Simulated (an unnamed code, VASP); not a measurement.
# Two plane-wave programs on Te2Pt

POSCAR

```
Te2Pt
1.0
    4.0100000000      0.0000000000      0.0000000000
   -2.0050000000      3.4727618692      0.0000000000
    0.0000000000      0.0000000000      5.2010000000
Pt Te
1 2
Direct
    0.0000000000      0.0000000000      0.0000000000
    0.6666666667      0.3333333333      0.7500000000
    0.3333333333      0.6666666667      0.2500000000
```

Contents of INCAR.step1:

```
SYSTEM = Te2Pt
PREC     = Accurate       ! precision mode
ENCUT    = 400            ! plane-wave cutoff, eV
EDIFF    = 1E-5           ! SCF threshold, eV
ISMEAR   = -1             ! smearing method
SIGMA    = 0.05           ! smearing width, eV
LREAL    = .False.        ! projectors in reciprocal space
LASPH    = .True.         ! aspherical terms in the spheres
NELM     = 120            ! most SCF steps
ALGO     = Normal         ! electronic algorithm
ISIF     = 2              ! what is computed and relaxed
LWAVE    = .True.         ! write WAVECAR
LCHARG   = .False.        ! write CHGCAR
NBANDS   = 18             ! bands
GGA      = PE             ! functional
GGA_COMPAT= .False.
```

INCAR.step2

```
SYSTEM = Te2Pt
PREC     = Accurate       ! precision mode
ENCUT    = 400            ! plane-wave cutoff, eV
EDIFF    = 1E-6           ! SCF threshold, eV
ISMEAR   = -1             ! smearing method
SIGMA    = 0.05           ! smearing width, eV
LREAL    = .False.        ! projectors in reciprocal space
LASPH    = .True.         ! aspherical terms in the spheres
NELM     = 120            ! most SCF steps
ALGO     = Normal         ! electronic algorithm
ISIF     = 2              ! what is computed and relaxed
LWAVE    = .False.        ! write WAVECAR
LCHARG   = .False.        ! write CHGCAR
GGA      = B3             ! functional
LHFCALC  = .True.         ! exact exchange
AEXX     = 0.2            ! exact-exchange fraction
AGGAX    = 0.72         
AGGAC    = 0.81         
ALDAC    = 0.19         
PRECFOCK = Normal       
NBANDS   = 18             ! bands
ISTART   = 1            
GGA_COMPAT= .False.
```

Contents of KPOINTS:

```
Automatic mesh
0
Gamma
  4 4 3
  0 0 0
```

input

```
crystal:
  lattice:
    - [4.01, 0.0, 0.0]
    - [-2.005, 3.4727618692, 0.0]
    - [0.0, 0.0, 5.201]
  atoms:
    - { symbol: Pt, position: [0.0, 0.0, 0.0] }
    - { symbol: Te, position: [0.6666666667, 0.3333333333, 0.75] }
    - { symbol: Te, position: [0.3333333333, 0.6666666667, 0.25] }
hamiltonian:
  xc: b3lyp
  pseudopotentials: { kind: paw }
kpoints:
  mp_grid: { grid: [4, 4, 3] }
scf:
  occupations: { method: fermi_dirac, width: 0.05 }
output:
  forces: true
  stress: true
  eigenvalues: true
  write_density: true
  write_potential: true
  elf: true
  volumetric_format: npy
```

Alike in both runs: task single point; functional B3LYP; k mesh 4 × 4 × 3; occupations fermi-dirac, width 0.05 eV; no spin polarisation.

|  | VASP | unnamed code |
| --- | --- | --- |
| version | VASP 6.6.1 | unnamed code |
| potentials or method | VASP PAW PBE potentials, release 64 (Pt, Te) | unnamed-code PAW |
| plane-wave cutoff (eV) | 400 | 420 |
| valence electrons in the cell | 22 | 50 |

```tsv
	VASP	unnamed code	unnamed code less VASP
gap on the k mesh at the Fermi level (eV)	none	none	-
pressure (GPa)	11.5	11.5	-0.03
traceless stress, the component that is largest in VASP (GPa)	-1.22	-1.02	+0.205
rms of the force components (eV/Å)	0.416	0.394	-0.0220
```

VASP's potentials were made for PBE, not for B3LYP. Atom by atom the forces differ by 0.022 eV/Å (rms over components). A gap of «none» marks a metal or a gap that the smearing closes. VASP's potentials hold 22 valence electrons a cell and the unnamed code's 50, so a difference there can come from the potentials and not from the codes.

The k mesh is coarse, so the values compare programs but aren't converged. Neither program's run includes spin-orbit coupling.

How long it took:

- unnamed code: 11 s of wall time on 1 NVIDIA H100 GPU, with 2 threads of an AMD EPYC 7R13 (Zen 3).

Each run was timed once on a shared host, so it is rough. A run may also have computed things that aren't shown. The unnamed code was a development build.
